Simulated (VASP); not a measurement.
TaCl3F:

```xyz
5
Lattice="4.7104 0.0000 0.0000 0.0000 4.7104 0.0000 0.0000 0.0000 4.7104" Properties=species:S:1:pos:R:3 pbc="T T T"
Ta    0.0000    0.0000    0.0000
Cl    0.0000    2.3552    2.3552
Cl    2.3552    0.0000    2.3552
Cl    2.3552    2.3552    0.0000
F     2.3552    2.3552    2.3552
```

The cell was built from a structure type or drawn by symmetry, and may not be a known phase.

```yaml
Program: VASP 6.6.1
Task: relaxation of cell and atoms
Functional: PBE
Potentials_or_basis: VASP PAW PBE potentials, release 64 (Ta_pv, Cl, F)
Cutoff: 600 eV
k_mesh: 3 × 3 × 3
Occupations: gaussian, width 0.15 eV
Spin: no spin polarisation
```

At the start: pressure -5.7 GPa; volume 20.90 Å³/atom.

Where does the relaxation end?

Over 3 steps the energy falls by 50.1 meV/atom and the volume is 18.41 Å³/atom (-11.9 %); space group Pm-3m (No. 221, to 0.1 Å) before and after.

The path:
| step | energy change (eV) | largest force (eV/Å) | pressure (GPa) | volume (Å³) |
| --- | --- | --- | --- | --- |
| 1 | 0.0000 | 0.0000 | -5.73 | 104.51 |
| 2 | -0.2456 | 0.0000 | -1.01 | 93.61 |
| 3 | -0.2507 | 0.0000 | -0.01 | 92.04 |

Final structure:
```yaml
crystal:
  lattice:
    - [4.51500, 0.00000, 0.00000]
    - [0.00000, 4.51500, 0.00000]
    - [0.00000, 0.00000, 4.51500]
  atoms:
    - { symbol: Ta, position: [0.00000, 0.00000, 0.00000] }
    - { symbol: Cl, position: [0.00000, 0.50000, 0.50000] }
    - { symbol: Cl, position: [0.50000, 0.00000, 0.50000] }
    - { symbol: Cl, position: [0.50000, 0.50000, 0.00000] }
    - { symbol: F, position: [0.50000, 0.50000, 0.50000] }
```

Caveat: the k points lie up to 0.46 Å⁻¹ apart in the final cell, too coarse for converged energies and pressures of a metal; an odd number of electrons without spin polarisation forces a metal; a magnetic or distorted state may lie lower.

Run time: the PBE cell relaxation behind this (5 atoms in its input) took 49 s of wall time on one MPI rank of AMD EPYC 9R45 (Zen 5). Command: `mpirun -np 1 vasp_std > vasp.out`. The host was shared with other jobs, which can slow a run.
